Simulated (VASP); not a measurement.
# CoCN (R3m) in VASP: a series of runs

Aim: see how the results for CoCN move with the level of theory and the settings. Levels: LDA, PBE. Tasks: single point.

Everything below comes from runs of VASP 6.6.1. Logs are shortened: lines on timing, memory, paths and dates and some standing lists are left out, and cuts for length are marked.

## Step 1: The cell of the first run

The structure is trigonal, space group R3m (No. 160). Conventional cell: a = 2.804 Å, b = 2.804 Å, c = 10.821 Å, α = 90.00°, β = 90.00°, γ = 120.00°. Co (site symmetry 3m) has 3 N at 1.99 Å and 3 C at 2.00 Å within 2.6 Å. Within 1.7 Å of C (site symmetry 3m) lie 1 N at 1.27 Å. N (site symmetry 3m) has 1 C at 1.27 Å within 1.7 Å.

## Step 2: Single point, LDA

The input, INCAR:

```
PREC = Accurate
ENCUT = 600
EDIFF = 1E-6
ISMEAR = 0
SIGMA = 0.1
LREAL = F
LASPH = T
NELM = 120
ALGO = Normal
ISIF = 2
LWAVE = F
LCHARG = T
LELF = T
LVHAR = T
NBANDS = 16
GGA_COMPAT = F
```

The input, KPOINTS:

```
regular mesh
0
Gamma
  6 6 6
```

The input, POSCAR:

```
CoCN
1.0
    1.4019882300      0.8094382820      3.6070378002
   -1.4019882300      0.8094382820      3.6070378002
    0.0000000000     -1.6188765640      3.6070378002
Co C N
1 1 1
Direct
    0.9974950000      0.9974950000      0.9974950000
    0.5551223300      0.5551223300      0.5551223300
    0.4381660000      0.4381660000      0.4381660000
```

Potentials or basis: VASP PAW LDA potentials, release 64 (Co, C, N).

Run with:

```console
$ cat potpaw_LDA.64/Co/POTCAR potpaw_LDA.64/C/POTCAR potpaw_LDA.64/N/POTCAR > POTCAR
$ mpirun -np 1 vasp_std > vasp.out
```

OUTCAR:

```text
PREC = Accurate
   ENCUT = 600
   EDIFF = 1E-6
   ISMEAR = 0
   LREAL = F
   LASPH = T
   NELM = 120
   ISIF = 2

 ion  position               nearest neighbor table
   1  0.997  0.997  0.997-   3 1.99   3 1.99   3 1.99   2 2.00   2 2.00   2 2.00
   2  0.555  0.555  0.555-   3 1.27   1 2.00   1 2.00   1 2.00
   3  0.438  0.438  0.438-   2 1.27   1 1.99   1 1.99   1 1.99

  LATTYP: Found a trigonal (rhomboedric) cell.
 ALAT       =     3.9536670347
 COS(alpha) =     0.7485112584

  Lattice vectors:

 A1 = (   1.4019882300,   0.8094382820,   3.6070378002)
 A2 = (  -1.4019882300,   0.8094382820,   3.6070378002)
 A3 = (   0.0000000000,  -1.6188765640,   3.6070378002)

Analysis of symmetry for initial positions (statically):
=====================================================================
 Subroutine PRICEL returns:
 Original cell was already a primitive cell.

 Routine SETGRP: Setting up the symmetry group for a
 trigonal (rhombohedral) supercell.

 Subroutine GETGRP returns: Found  6 space group operations
 (whereof  6 operations were pure point group operations)
 out of a pool of 12 trial point group operations.

The static configuration has the point symmetry C_3v.

Analysis of symmetry for dynamics (positions and initial velocities):
=====================================================================
 Subroutine PRICEL returns:
 Original cell was already a primitive cell.

 Routine SETGRP: Setting up the symmetry group for a
 trigonal (rhombohedral) supercell.

 Subroutine GETGRP returns: Found  6 space group operations
 (whereof  6 operations were pure point group operations)
 out of a pool of 12 trial point group operations.

The dynamic configuration has the point symmetry C_3v.

 Subroutine INISYM returns: Found  6 space group operations
 (whereof  6 operations are pure point group operations),
 and found     1 'primitive' translations

----------------------------------------------------------------------------------------

                                     Primitive cell

  volume of cell :      24.5601

  direct lattice vectors                    reciprocal lattice vectors
     1.401988230  0.809438282  3.607037800     0.356636375  0.205904107  0.092411932
    -1.401988230  0.809438282  3.607037800    -0.356636375  0.205904107  0.092411932
     0.000000000 -1.618876564  3.607037800     0.000000000 -0.411808214  0.092411932

  length of vectors
     3.953667035  3.953667035  3.953667035     0.422049725  0.422049725  0.422049725

  position of ions in fractional coordinates (direct lattice)
     0.997495000  0.997495000  0.997495000
     0.555122330  0.555122330  0.555122330
     0.438166000  0.438166000  0.438166000

  ion indices of the primitive-cell ions
   primitive index   ion index
                 1           1
                 2           2
                 3           3

----------------------------------------------------------------------------------------

 KPOINTS: regular mesh

Automatic generation of k-mesh.
 Grid dimensions read from file:
 generate k-points for:    6    6    6

 Generating k-lattice:

  Cartesian coordinates                     Fractional coordinates (reciprocal lattice)
     0.059439396  0.034317351  0.015401989     0.166666667 -0.000000000  0.000000000
    -0.059439396  0.034317351  0.015401989    -0.000000000  0.166666667  0.000000000
     0.000000000 -0.068634702  0.015401989     0.000000000  0.000000000  0.166666667

  Length of vectors
     0.070341621  0.070341621  0.070341621

  Shift w.r.t. Gamma in fractional coordinates (k-lattice)
     0.000000000  0.000000000  0.000000000

 Subroutine IBZKPT returns following result:
 ===========================================

 Found     32 irreducible k-points:

 Following reciprocal coordinates:
            Coordinates               Weight
  0.000000  0.000000  0.000000      1.000000
  0.166667  0.000000 -0.000000      6.000000
  0.333333 -0.000000 -0.000000      6.000000
  0.500000  0.000000 -0.000000      3.000000
  0.166667  0.166667 -0.000000      6.000000
  0.333333  0.166667 -0.000000     12.000000
[... 16 lines left out ...]
  0.500000  0.500000  0.166667      6.000000
 -0.333333  0.500000  0.166667     12.000000
 [... further k-points ...]
   k-points           NKPTS =     32   k-points in BZ     NKDIM =     32   number of bands    NBANDS=     16
   number of dos      NEDOS =    301   number of ions     NIONS =      3
   total plane-waves  NPLWV =  32768
   dimension x,y,z NGX =    32 NGY =   32 NGZ =   32
   dimension x,y,z NGXF=    64 NGYF=   64 NGZF=   64
   ions per type =               1   1   1
   NGX,Y,Z   is equivalent  to a cutoff of  13.46, 13.46, 13.46 a.u.
   NGXF,Y,Z  is equivalent  to a cutoff of  26.91, 26.91, 26.91 a.u.
 SYSTEM =  unknown system
   PREC   = accura    normal or accurate (medium, high low for compatibility)
   ISTART =      0    job   : 0-new  1-cont  2-samecut
   ICHARG =      2    charge: 1-file 2-atom 10-const
   ISPIN  =      1    spin polarized calculation?
   LNONCOLLINEAR =      F non collinear calculations
   LSORBIT =      F    spin-orbit coupling
   LASPH  =      T    aspherical Exc in radial PAW
   ENCUT  =  600.0 eV  44.10 Ry    6.64 a.u.   7.90  7.90  7.90*2*pi/ulx,y,z
   NELM   =    120;   NELMIN=  2; NELMDL= -5     # of ELM steps
   EDIFF  = 0.1E-05   stopping-criterion for ELM
   LREAL  =      F    real-space projection
   EDIFFG = 0.1E-04   stopping-criterion for IOM
   NSW    =      0    number of steps for IOM
   IBRION =     -1    ionic relax: 0-MD 1-quasi-New 2-CG
   NFREE  =      0    steps in history (QN), initial steepest desc. (CG)
   ISIF   =      2    stress and relaxation
   ISYM   =      2    0-nonsym 1-usesym 2-fastsym
   POTIM  = 0.5000    time-step for ionic-motion
   TEBEG  =    0.0;   TEEND  =   0.0 temperature during run
   PSTRESS=    0.0 pullay stress
   NELECT =      18.0000    total number of electrons
   NUPDOWN=      -1.0000    fix difference up-down
   EMIN   =  10.00;   EMAX   =-10.00  energy-range for DOS
   EFERMI =   0.00;   METHOD = LEGACY
   ISMEAR =     0;   SIGMA  =   0.10  broadening in eV -4-tet -1-fermi 0-gaus
   EFERMI_NEDOS =   21; number of points for ismear=-14 and -15
   IALGO  =     38    algorithm
   IMIX   =      4    mixing-type and parameters
     AMIX     =   0.40;   BMIX     =  1.00
     AMIX_MAG =   1.60;   BMIX_MAG =  1.00
  volume/ion in A,a.u.               =       8.19        55.25
  Fermi-wavevector in a.u.,A,eV,Ry     =   1.476009  2.789252 29.641684  2.178602
  Thomas-Fermi vector in A             =   2.590588
   LORBIT       =      0    0 simple, 1 ext, 2 COOP (PROOUT), +10 PAW based schemes
   GGA     = CA    functional components
   LHFCALC =     F    Hartree Fock is set to
   AEXX    =    0.0000 exact exchange contribution
   IVDW    =     0    specifies the selected vdW correction
   LEPSILON=     F    determine dielectric tensor
   LRPA    =     F    only Hartree local field effects (RPA)
 non-spin polarized calculation
 Gauss-broadening in eV      SIGMA  =   0.10
  energy-cutoff  :      600.00
  volume of cell :       24.56
 maximum number of plane-waves:       842
   NGX = 15   NGY = 15   NGZ = 15

 number of electron      18.0000001 magnetization

 Free energy of the ion-electron system (eV)
  ---------------------------------------------------
  ext. energy  EPLUGINS =         0.00000000
  ---------------------------------------------------
  free energy    TOTEN  =       -26.67268710 eV

  energy without entropy =      -26.66342025  energy(sigma->0) =      -26.66805367

 E-fermi :   8.0714     XC(G=0): -13.0914

 val. band max:        8.0156318332   @ k =   0.3333  -0.0000  -0.0000
 cond. band min:       8.0716223218   @ k =   0.1667   0.1667  -0.0000
 fundamental gap:      0.0559904887
 Fermi energy:         8.0713714746

 k-point     1 :       0.0000    0.0000    0.0000
  band No.  band energies     occupation
      1     -11.2774      2.00000
      2      -1.2004      2.00000
      3      -0.2332      2.00000
      4       4.5940      2.00000
      5       4.5940      2.00000
      6       5.8406      2.00000
[... 8 lines left out ...]
     15      22.3996      0.00000
     16      26.7676      0.00000

 k-point     2 :       0.1667    0.0000   -0.0000
  band No.  band energies     occupation
      1     -10.9276      2.00000
      2      -1.2649      2.00000
      3       0.0245      2.00000
      4       3.7390      2.00000
      5       4.1156      2.00000
      6       5.1323      2.00000
[... 8 lines left out ...]
     15      21.9882      0.00000
     16      23.0947      0.00000

 k-point     3 :       0.3333   -0.0000   -0.0000
  band No.  band energies     occupation
      1     -10.1180      2.00000
      2      -1.4075      2.00000
      3       0.2056      2.00000
      4       2.0279      2.00000
      5       3.2490      2.00000
      6       5.4946      2.00000
[... 8 lines left out ...]
     15      22.1253      0.00000
     16      23.0273      0.00000

 k-point     4 :       0.5000    0.0000   -0.0000
  band No.  band energies     occupation
      1      -9.6318      2.00000
      2      -1.4997      2.00000
      3      -0.2788      2.00000
      4       1.8909      2.00000
      5       2.8954      2.00000
      6       5.7092      2.00000
[... 8 lines left out ...]
     15      22.1677      0.00000
     16      23.2522      0.00000
[... 324 lines left out ...]
 k-point    22 :      -0.1667    0.3333    0.1667
  band No.  band energies     occupation
      1      -9.7051      2.00000
      2      -0.9649      2.00000
      3       0.1238      2.00000
      4       1.8823      2.00000
      5       2.7125      2.00000
      6       5.2567      2.00000
[... 8 lines left out ...]
     15      22.3102      0.00000
     16      23.7143      0.00000

 k-point    23 :       0.5000    0.5000    0.1667
  band No.  band energies     occupation
      1     -10.0024      2.00000
      2      -2.2630      2.00000
      3       1.1388      2.00000
      4       2.2236      2.00000
      5       3.6958      2.00000
      6       5.0282      2.00000
[... 8 lines left out ...]
     15      22.4374      0.00000
     16      24.8353      0.00000

 k-point    24 :      -0.3333    0.5000    0.1667
  band No.  band energies     occupation
      1      -9.6513      2.00000
      2      -1.4414      2.00000
      3       0.7662      2.00000
      4       1.9273      2.00000
      5       2.6572      2.00000
      6       4.8055      2.00000
[... 8 lines left out ...]
     15      22.3689      0.00000
     16      23.9901      0.00000

 [... further k-points ...]
[... 5 lines left out ...]
  --------------------------------------------------------------------------------------
  -------------------------------------------------------------------------------------
  Total       -2.4885119     -2.4885119     -2.7216122      0.0000000      0.0000000      0.0000000
  in kB     -162.3380256   -162.3380256   -177.5443178      0.0000000      0.0000000      0.0000000
  external PRESSURE =    -167.4067897 kB  Pullay stress =       0.0000000 kB

 VOLUME and BASIS-vectors are now :
 -----------------------------------------------------------------------------
  energy-cutoff  :      600.00
  volume of cell :       24.56
      direct lattice vectors                 reciprocal lattice vectors
     1.401988230  0.809438282  3.607037800     0.356636375  0.205904107  0.092411932
    -1.401988230  0.809438282  3.607037800    -0.356636375  0.205904107  0.092411932
     0.000000000 -1.618876564  3.607037800     0.000000000 -0.411808214  0.092411932

 POSITION                                       TOTAL-FORCE (eV/Angst)
 -----------------------------------------------------------------------------------
      0.00000      0.00000     10.79401         0.000000     -0.000000      0.112726
      0.00000      0.00000      6.00704         0.000000      0.000000      0.075944
      0.00000      0.00000      4.74144         0.000000     -0.000000     -0.188670
 -----------------------------------------------------------------------------------
    total drift:                                0.000000      0.000000     -0.000489

  FREE ENERGIE OF THE ION-ELECTRON SYSTEM (eV)
  ---------------------------------------------------
  free  energy   TOTEN  =       -26.6726871038 eV

  energy  without entropy=      -26.6634202457  energy(sigma->0) =      -26.66805367
```

It took 23 s on 1 thread of Intel Xeon 6975P-C, shared host; peak memory 0.16 GiB.

Results:

- Free energy: -26.6727 eV
- Pressure: -16.7 GPa
- Largest force: 0.189 eV/Å
- Band gap on the k mesh: zero (band 9 reaches 8.79 eV, above the bottom of band 10 at 6.63 eV)

Forces in eV/Å, atoms in the order of the input:
```
Co   0.000  0.000  0.113
C    0.000  0.000  0.076
N    0.000  0.000 -0.189
```

Stress tensor (GPa, compression positive):
```
-16.23   0.00   0.00
  0.00 -16.23   0.00
  0.00   0.00 -17.75
```

Levels at points of the mesh, in eV from the Fermi level:
| k point | band 7 | band 8 | band 9 | band 10 | band 11 | band 12 |
| --- | --- | --- | --- | --- | --- | --- |
| (0.00, 0.00, 0.00) | -2.23 | -1.46 | -1.44 | -1.44 | 6.41 | 6.41 |
| (0.50, 0.00, 0.00) | -0.73 | -0.49 | 0.09 | 0.64 | 1.71 | 2.60 |
| (0.50, 0.50, 0.00) | -2.59 | -1.67 | -0.72 | 0.43 | 3.24 | 6.17 |
| (0.50, 0.50, 0.50) | -1.44 | -1.44 | 0.72 | 0.72 | 4.62 | 4.62 |

Caveat: the k points lie up to 0.44 Å⁻¹ apart; the run has no spin polarisation. With open d or f shells a metallic result of LDA can be an artefact of self-interaction; +U or a hybrid may open a gap.

## Step 3: Single point, LDA

The input, INCAR:

```
SYSTEM = CoCN
PREC = Accurate
ENCUT = 600
EDIFF = 1E-6
ISMEAR = 0
SIGMA = 0.1
LREAL = .FALSE.
LASPH = .TRUE.
NELM = 120
ALGO = Normal
ISIF = 2
LWAVE = .FALSE.
LCHARG = .TRUE.
GGA = CA
LELF = .TRUE.
LVHAR = .TRUE.
NBANDS = 16
GGA_COMPAT = .FALSE.
```

The input, KPOINTS:

```
Automatic mesh
0
G
  6 6 6
  0 0 0
```

POSCAR is that of step 2.

Potentials or basis: VASP PAW LDA potentials, release 64 (Co, C, N).

Run with:

```console
$ cat potpaw_LDA.64/Co/POTCAR potpaw_LDA.64/C/POTCAR potpaw_LDA.64/N/POTCAR > POTCAR
$ mpirun -np 1 vasp_std > vasp.out
```

Wall time 22 s (1 thread of Intel Xeon 6975P-C, shared host); peak memory 0.16 GiB.

It converged, with:

* Free energy: -26.6727 eV
* Pressure: -16.7 GPa
* Largest force: 0.189 eV/Å
* Band gap on the k mesh: zero (band 9 reaches 8.79 eV, above the bottom of band 10 at 6.63 eV)

Forces on the atoms (eV/Å):
```
Co   0.000  0.000  0.113
C    0.000  0.000  0.076
N    0.000  0.000 -0.189
```

Stress tensor (GPa, compression positive):
```
-16.23   0.00   0.00
  0.00 -16.23   0.00
  0.00   0.00 -17.75
```

Levels at points of the mesh, in eV from the Fermi level:
```tsv
k point	band 6	band 7	band 8	band 9	band 10	band 11	band 12	band 13
(0.00, 0.00, 0.00)	-2.23	-2.23	-1.46	-1.44	-1.44	6.41	6.41	10.10
(0.50, 0.00, 0.00)	-2.36	-0.73	-0.49	0.09	0.64	1.71	2.60	9.73
(0.50, 0.50, 0.00)	-4.05	-2.59	-1.67	-0.72	0.43	3.24	6.17	9.63
(0.50, 0.50, 0.50)	-2.01	-1.44	-1.44	0.72	0.72	4.62	4.62	7.18
```

Caveat: the k points lie up to 0.44 Å⁻¹ apart; the run has no spin polarisation.

## Step 4: Single point, PBE

The input, INCAR:

```
SYSTEM = CoCN
PREC = Accurate ; ENCUT = 600
EDIFF = 1E-6 ; ISMEAR = 0
SIGMA = 0.029 ; LREAL = .FALSE.
LASPH = .TRUE. ; NELM = 120
ALGO = Normal ; ISIF = 2
LWAVE = .FALSE. ; LCHARG = .FALSE.
GGA = PE ; NBANDS = 16
GGA_COMPAT = .FALSE.
```

The input, KPOINTS:

```
regular mesh
0
G
  6 6 6
  0 0 0
```

POSCAR is that of step 3.

Potentials or basis: VASP PAW PBE potentials, release 64 (Co, C, N).

Run with:

```console
$ cat potpaw_PBE.64/Co/POTCAR potpaw_PBE.64/C/POTCAR potpaw_PBE.64/N/POTCAR > POTCAR
$ mpirun -np 1 vasp_std > vasp.out
```

Run time: 24 s. Hardware: 1 thread of Intel Xeon 6975P-C, shared host; peak memory 0.18 GiB.

Results (log left out):

```
Free energy            : -23.5098 eV
Pressure               : -0.7 GPa
Largest force          : 0.166 eV/Å
Band gap on the k mesh : zero (band 9 reaches 9.04 eV, above the bottom of band 10 at 6.86 eV)
```

Forces in eV/Å, atoms in the order of the input:
```
Co   0.000  0.000  0.024
C    0.000  0.000  0.143
N    0.000  0.000 -0.166
```

Stress tensor (GPa, compression positive):
```
-0.87  0.00  0.00
 0.00 -0.87  0.00
 0.00  0.00 -0.49
```

Levels at points of the mesh, in eV from the Fermi level:
| k point | band 7 | band 8 | band 9 | band 10 | band 11 | band 12 |
| --- | --- | --- | --- | --- | --- | --- |
| (0.00, 0.00, 0.00) | -2.27 | -1.50 | -1.45 | -1.45 | 6.40 | 6.40 |
| (0.50, 0.00, 0.00) | -0.78 | -0.54 | 0.05 | 0.65 | 1.69 | 2.60 |
| (0.50, 0.50, 0.00) | -2.54 | -1.71 | -0.77 | 0.39 | 3.23 | 6.17 |
| (0.50, 0.50, 0.50) | -1.47 | -1.47 | 0.73 | 0.73 | 4.61 | 4.61 |

Caveat: the k points lie up to 0.44 Å⁻¹ apart; the run has no spin polarisation.
